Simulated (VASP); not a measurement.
# Ba (P6/mmm) in VASP: notebook

The runs below take Ba through single point, with PBEsol.

Everything below comes from runs of VASP 6.6.1. Logs are shortened: lines on timing, memory, paths and dates and some standing lists are left out, and cuts for length are marked.

## (1) The cell of the first run

The structure is hexagonal, space group P6/mmm (No. 191). Conventional cell: a = 6.777 Å, b = 6.777 Å, c = 4.166 Å, α = 90.00°, β = 90.00°, γ = 120.00°. Within 5.1 Å of Ba (site symmetry -6m2) lie 5 Ba at 3.91 to 4.17 Å.

This isn't the form of Ba at room conditions, which is bcc.

## (2) Single point, PBEsol

File INCAR:

```
ALGO     = Fast           # electronic algorithm
EDIFF    = 1E-6           # SCF threshold, eV
ENCUT    = 520            # plane-wave cutoff, eV
GGA      = PS             # functional
ISIF     = 2              # what is computed and relaxed
ISMEAR   = 0              # smearing method
LASPH    = T              # aspherical terms in the spheres
LCHARG   = F              # write CHGCAR
LREAL    = F              # projectors in reciprocal space
LWAVE    = F              # write WAVECAR
NBANDS   = 17             # bands
NELM     = 80             # most SCF steps
PREC     = Accurate       # precision mode
SIGMA    = 0.15           # smearing width, eV
```

File KPOINTS:

```
k-points
0
Gamma
  9 9 14
```

File POSCAR:

```
Ba
1.0
    6.7772952019      0.0000000000      0.0000000000
   -3.3886476010      5.8693098138      0.0000000000
    0.0000000000      0.0000000000      4.1658585113
Ba
2
Direct
    0.3333333333      0.6666666667      0.5000000000
    0.6666666667      0.3333333333      0.5000000000
```

Potentials or basis: VASP PAW PBE potentials, release 64 (Ba_sv).

On the command line:

```
cat potpaw_PBE.64/Ba_sv/POTCAR > POTCAR
mpirun -np 1 vasp_std > vasp.out
```

OUTCAR:

```text
EDIFF = 1E-6
   ENCUT = 520
   GGA = PS
   ISIF = 2
   ISMEAR = 0
   LASPH = T
   LREAL = F
   NELM = 80
   PREC = Accurate

 ion  position               nearest neighbor table
   1  0.333  0.667  0.500-   2 3.91   2 3.91   2 3.91
   2  0.667  0.333  0.500-   1 3.91   1 3.91   1 3.91

  LATTYP: Found a hexagonal cell.
 ALAT       =     6.7772952019
 C/A-ratio  =     0.6146786273

  Lattice vectors:

 A1 = (   6.7772952019,   0.0000000000,   0.0000000000)
 A2 = (  -3.3886476010,   5.8693098138,   0.0000000000)
 A3 = (   0.0000000000,   0.0000000000,   4.1658585113)

Analysis of symmetry for initial positions (statically):
=====================================================================
 Subroutine PRICEL returns:
 Original cell was already a primitive cell.

 Routine SETGRP: Setting up the symmetry group for a
 hexagonal supercell.

 Subroutine GETGRP returns: Found 24 space group operations
 (whereof 24 operations were pure point group operations)
 out of a pool of 24 trial point group operations.

The static configuration has the point symmetry D_6h.

Analysis of symmetry for dynamics (positions and initial velocities):
=====================================================================
 Subroutine PRICEL returns:
 Original cell was already a primitive cell.

 Routine SETGRP: Setting up the symmetry group for a
 hexagonal supercell.

 Subroutine GETGRP returns: Found 24 space group operations
 (whereof 24 operations were pure point group operations)
 out of a pool of 24 trial point group operations.

The dynamic configuration has the point symmetry D_6h.

 Subroutine INISYM returns: Found 24 space group operations
 (whereof 24 operations are pure point group operations),
 and found     1 'primitive' translations

----------------------------------------------------------------------------------------

                                     Primitive cell

  volume of cell :     165.7097

  direct lattice vectors                    reciprocal lattice vectors
     6.777295202  0.000000000  0.000000000     0.147551489  0.085188892  0.000000000
    -3.388647601  5.869309814  0.000000000     0.000000000  0.170377784  0.000000000
     0.000000000  0.000000000  4.165858511     0.000000000  0.000000000  0.240046559

  length of vectors
     6.777295202  6.777295202  4.165858511     0.170377784  0.170377784  0.240046559

  position of ions in fractional coordinates (direct lattice)
     0.333333333  0.666666667  0.500000000
     0.666666667  0.333333333  0.500000000

  ion indices of the primitive-cell ions
   primitive index   ion index
                 1           1
                 2           2

----------------------------------------------------------------------------------------

 KPOINTS: k-points

Automatic generation of k-mesh.
 Grid dimensions read from file:
 generate k-points for:    9    9   14

 Generating k-lattice:

  Cartesian coordinates                     Fractional coordinates (reciprocal lattice)
     0.016394610  0.009465432  0.000000000     0.111111111  0.000000000  0.000000000
     0.000000000  0.018930865  0.000000000     0.000000000  0.111111111  0.000000000
     0.000000000  0.000000000  0.017146183     0.000000000  0.000000000  0.071428571

  Length of vectors
     0.018930865  0.018930865  0.017146183

  Shift w.r.t. Gamma in fractional coordinates (k-lattice)
     0.000000000  0.000000000  0.000000000

 Subroutine IBZKPT returns following result:
 ===========================================

 Found     96 irreducible k-points:

 Following reciprocal coordinates:
            Coordinates               Weight
  0.000000  0.000000  0.000000      1.000000
  0.111111  0.000000  0.000000      6.000000
  0.222222 -0.000000  0.000000      6.000000
  0.333333  0.000000  0.000000      6.000000
  0.444444 -0.000000  0.000000      6.000000
  0.111111  0.111111  0.000000      6.000000
[... 16 lines left out ...]
  0.333333  0.222222  0.071429     24.000000
  0.333333  0.333333  0.071429      4.000000
 [... further k-points ...]
   k-points           NKPTS =     96   k-points in BZ     NKDIM =     96   number of bands    NBANDS=     17
   number of dos      NEDOS =    301   number of ions     NIONS =      2
   total plane-waves  NPLWV =  80000
   dimension x,y,z NGX =    50 NGY =   50 NGZ =   32
   dimension x,y,z NGXF=   100 NGYF=  100 NGZF=   64
   ions per type =               2
   NGX,Y,Z   is equivalent  to a cutoff of  12.26, 12.26, 12.77 a.u.
   NGXF,Y,Z  is equivalent  to a cutoff of  24.53, 24.53, 25.54 a.u.
 SYSTEM =  unknown system
   PREC   = accura    normal or accurate (medium, high low for compatibility)
   ISTART =      0    job   : 0-new  1-cont  2-samecut
   ICHARG =      2    charge: 1-file 2-atom 10-const
   ISPIN  =      1    spin polarized calculation?
   LNONCOLLINEAR =      F non collinear calculations
   LSORBIT =      F    spin-orbit coupling
   LASPH  =      T    aspherical Exc in radial PAW
   ENCUT  =  520.0 eV  38.22 Ry    6.18 a.u.  12.60 12.60  7.75*2*pi/ulx,y,z
   NELM   =     80;   NELMIN=  2; NELMDL= -5     # of ELM steps
   EDIFF  = 0.1E-05   stopping-criterion for ELM
   LREAL  =      F    real-space projection
   EDIFFG = 0.1E-04   stopping-criterion for IOM
   NSW    =      0    number of steps for IOM
   IBRION =     -1    ionic relax: 0-MD 1-quasi-New 2-CG
   NFREE  =      0    steps in history (QN), initial steepest desc. (CG)
   ISIF   =      2    stress and relaxation
   ISYM   =      2    0-nonsym 1-usesym 2-fastsym
   POTIM  = 0.5000    time-step for ionic-motion
   TEBEG  =    0.0;   TEEND  =   0.0 temperature during run
   PSTRESS=    0.0 pullay stress
   NELECT =      20.0000    total number of electrons
   NUPDOWN=      -1.0000    fix difference up-down
   EMIN   =  10.00;   EMAX   =-10.00  energy-range for DOS
   EFERMI =   0.00;   METHOD = LEGACY
   ISMEAR =     0;   SIGMA  =   0.15  broadening in eV -4-tet -1-fermi 0-gaus
   EFERMI_NEDOS =   21; number of points for ismear=-14 and -15
   IALGO  =     68    algorithm
   IMIX   =      4    mixing-type and parameters
     AMIX     =   0.40;   BMIX     =  1.00
     AMIX_MAG =   1.60;   BMIX_MAG =  1.00
  volume/ion in A,a.u.               =      82.85       559.13
  Fermi-wavevector in a.u.,A,eV,Ry     =   0.809038  1.528860  8.905588  0.654542
  Thomas-Fermi vector in A             =   1.917955
   LORBIT       =      0    0 simple, 1 ext, 2 COOP (PROOUT), +10 PAW based schemes
   GGA     = PS    functional components
   LHFCALC =     F    Hartree Fock is set to
   AEXX    =    0.0000 exact exchange contribution
   IVDW    =     0    specifies the selected vdW correction
   LEPSILON=     F    determine dielectric tensor
   LRPA    =     F    only Hartree local field effects (RPA)
 non-spin polarized calculation
 RMM-DIIS sequential band-by-band and
 Gauss-broadening in eV      SIGMA  =   0.15
  energy-cutoff  :      520.00
  volume of cell :      165.71
 maximum number of plane-waves:      4486
   NGX = 25   NGY = 25   NGZ = 15

 number of electron      20.0000000 magnetization

 Free energy of the ion-electron system (eV)
  ---------------------------------------------------
  ext. energy  EPLUGINS =         0.00000000
  ---------------------------------------------------
  free energy    TOTEN  =        -2.68069970 eV

  energy without entropy =       -2.61020547  energy(sigma->0) =       -2.64545259

 E-fermi :   0.4800     XC(G=0):  -6.5219

 val. band max:        0.4779369955   @ k =   0.3333   0.0000   0.4286
 cond. band min:       0.4811759292   @ k =   0.2222   0.1111   0.0714
 fundamental gap:      0.0032389337
 Fermi energy:         0.4800377112

 k-point     1 :       0.0000    0.0000    0.0000
  band No.  band energies     occupation
      1     -28.8653      2.00000
      2     -28.7665      2.00000
      3     -14.2828      2.00000
      4     -14.2828      2.00000
      5     -13.7798      2.00000
      6     -13.7798      2.00000
[... 9 lines left out ...]
     16       3.0684      0.00000
     17       3.0685      0.00000

 k-point     2 :       0.1111    0.0000    0.0000
  band No.  band energies     occupation
      1     -28.8627      2.00000
      2     -28.7691      2.00000
      3     -14.2880      2.00000
      4     -14.2721      2.00000
      5     -13.7914      2.00000
      6     -13.7737      2.00000
[... 9 lines left out ...]
     16       3.0460      0.00000
     17       3.0836      0.00000

 k-point     3 :       0.2222   -0.0000    0.0000
  band No.  band energies     occupation
      1     -28.8553      2.00000
      2     -28.7767      2.00000
      3     -14.3006      2.00000
      4     -14.2424      2.00000
      5     -13.8236      2.00000
      6     -13.7590      2.00000
[... 9 lines left out ...]
     16       2.9934      0.00000
     17       3.1238      0.00000

 k-point     4 :       0.3333    0.0000    0.0000
  band No.  band energies     occupation
      1     -28.8447      2.00000
      2     -28.7876      2.00000
      3     -14.3142      2.00000
      4     -14.2020      2.00000
      5     -13.8667      2.00000
      6     -13.7430      2.00000
[... 9 lines left out ...]
     16       2.9396      0.00000
     17       3.1720      0.00000

 k-point     5 :       0.4444   -0.0000    0.0000
  band No.  band energies     occupation
      1     -28.8346      2.00000
      2     -28.7979      2.00000
      3     -14.3227      2.00000
      4     -14.1689      2.00000
      5     -13.9016      2.00000
      6     -13.7330      2.00000
[... 9 lines left out ...]
     16       2.9071      0.00000
     17       3.3131      0.00000

 k-point     6 :       0.1111    0.1111    0.0000
  band No.  band energies     occupation
      1     -28.8577      2.00000
      2     -28.7743      2.00000
      3     -14.2979      2.00000
      4     -14.2506      2.00000
      5     -13.8147      2.00000
      6     -13.7623      2.00000
[... 9 lines left out ...]
     16       3.0026      0.00000
     17       3.1247      0.00000

 k-point     7 :       0.2222    0.1111    0.0000
  band No.  band energies     occupation
      1     -28.8485      2.00000
      2     -28.7836      2.00000
      3     -14.3129      2.00000
      4     -14.2114      2.00000
      5     -13.8566      2.00000
      6     -13.7450      2.00000
[... 9 lines left out ...]
     16       2.9367      0.00000
     17       3.1989      0.00000

 k-point     8 :       0.3333    0.1111    0.0000
  band No.  band energies     occupation
      1     -28.8374      2.00000
      2     -28.7950      2.00000
      3     -14.3255      2.00000
      4     -14.1670      2.00000
      5     -13.9033      2.00000
      6     -13.7304      2.00000
[... 9 lines left out ...]
     16       2.8843      0.00000
     17       3.3761      0.00000
[... 203 lines left out ...]
      1     -28.8470      2.00000
      2     -28.7822      2.00000
      3     -14.3101      2.00000
      4     -14.2087      2.00000
      5     -13.8545      2.00000
      6     -13.7430      2.00000
[... 9 lines left out ...]
     16       2.8068      0.00000
     17       3.0944      0.00000

 k-point    20 :       0.3333    0.1111    0.0714
  band No.  band energies     occupation
      1     -28.8359      2.00000
      2     -28.7935      2.00000
      3     -14.3227      2.00000
      4     -14.1644      2.00000
      5     -13.9011      2.00000
      6     -13.7291      2.00000
[... 9 lines left out ...]
     16       2.8718      0.00000
     17       3.1880      0.00000

 k-point    21 :       0.4444    0.1111    0.0714
  band No.  band energies     occupation
      1     -28.8292      2.00000
      2     -28.8003      2.00000
      3     -14.3274      2.00000
      4     -14.1418      2.00000
      5     -13.9246      2.00000
      6     -13.7229      2.00000
[... 9 lines left out ...]
     16       3.0261      0.00000
     17       3.1918      0.00000

 k-point    22 :       0.2222    0.2222    0.0714
  band No.  band energies     occupation
      1     -28.8369      2.00000
      2     -28.7925      2.00000
      3     -14.3262      2.00000
      4     -14.1580      2.00000
      5     -13.9076      2.00000
      6     -13.7303      2.00000
[... 9 lines left out ...]
     16       2.7079      0.00000
     17       3.2749      0.00000

 k-point    23 :       0.3333    0.2222    0.0714
  band No.  band energies     occupation
      1     -28.8260      2.00000
      2     -28.8035      2.00000
      3     -14.3366      2.00000
      4     -14.1054      2.00000
      5     -13.9617      2.00000
      6     -13.7174      2.00000
[... 9 lines left out ...]
     16       2.7210      0.00000
     17       3.0212      0.00000

 k-point    24 :       0.3333    0.3333    0.0714
  band No.  band energies     occupation
      1     -28.8148      2.00000
      2     -28.8148      2.00000
      3     -14.3425      2.00000
      4     -14.0339      2.00000
      5     -14.0339      2.00000
      6     -13.7065      2.00000
[... 9 lines left out ...]
     16       2.4162      0.00000
     17       2.8229      0.00000

 [... further k-points ...]

------------------------ aborting loop because EDIFF is reached ----------------------------------------

  FORCE on cell =-STRESS in cart. coord.  units (eV):
  Direction    XX          YY          ZZ          XY          YZ          ZX
  --------------------------------------------------------------------------------------
  -------------------------------------------------------------------------------------
  Total        0.4715449      0.4715449     -1.6762889     -0.0000000     -0.0000000     -0.0000000
  in kB        4.5591690      4.5591690    -16.2073305     -0.0000000     -0.0000000     -0.0000000
  external PRESSURE =      -2.3629975 kB  Pullay stress =       0.0000000 kB

 VOLUME and BASIS-vectors are now :
 -----------------------------------------------------------------------------
  energy-cutoff  :      520.00
  volume of cell :      165.71
      direct lattice vectors                 reciprocal lattice vectors
     6.777295202  0.000000000  0.000000000     0.147551489  0.085188892  0.000000000
    -3.388647601  5.869309814  0.000000000     0.000000000  0.170377784  0.000000000
     0.000000000  0.000000000  4.165858511     0.000000000  0.000000000  0.240046559

 POSITION                                       TOTAL-FORCE (eV/Angst)
 -----------------------------------------------------------------------------------
     -0.00000      3.91287      2.08293         0.000000      0.000000      0.000000
      3.38865      1.95644      2.08293        -0.000000      0.000000     -0.000000
 -----------------------------------------------------------------------------------
    total drift:                                0.000000     -0.000000      0.000000

  FREE ENERGIE OF THE ION-ELECTRON SYSTEM (eV)
  ---------------------------------------------------
  free  energy   TOTEN  =        -2.6806996989 eV

  energy  without entropy=       -2.6102054737  energy(sigma->0) =       -2.64545259
```

Run time: 6.4 min. Hardware: 1 thread of Oxide Virtual Turin-like, shared host; peak memory 0.38 GiB.

What came out:

| Quantity | Value |
| --- | --- |
| Free energy | -2.6807 eV |
| Pressure | -0.2 GPa |
| Band gap on the k mesh | zero (bands 10 and 11 overlap by 1.05 eV) |

Levels at points of the mesh, in eV from the Fermi level:
```csv
k point,band 6,band 7,band 8,band 9,band 10,band 11,band 12,band 13,band 14,band 15
"(0.00, 0.00, 0.00)",-14.26,-14.22,-14.10,-2.25,0.11,0.56,0.80,0.80,1.15,1.15
"(0.00, 0.00, 0.50)",-14.51,-14.22,-14.22,-0.49,-0.05,-0.05,0.76,1.67,1.67,1.70
```

Caveat: the PAW data sets were made with another functional, which shifts forces and pressure a little; spin-orbit coupling is left out, which moves the levels of the heavy elements.

[end of part 1 of 3]
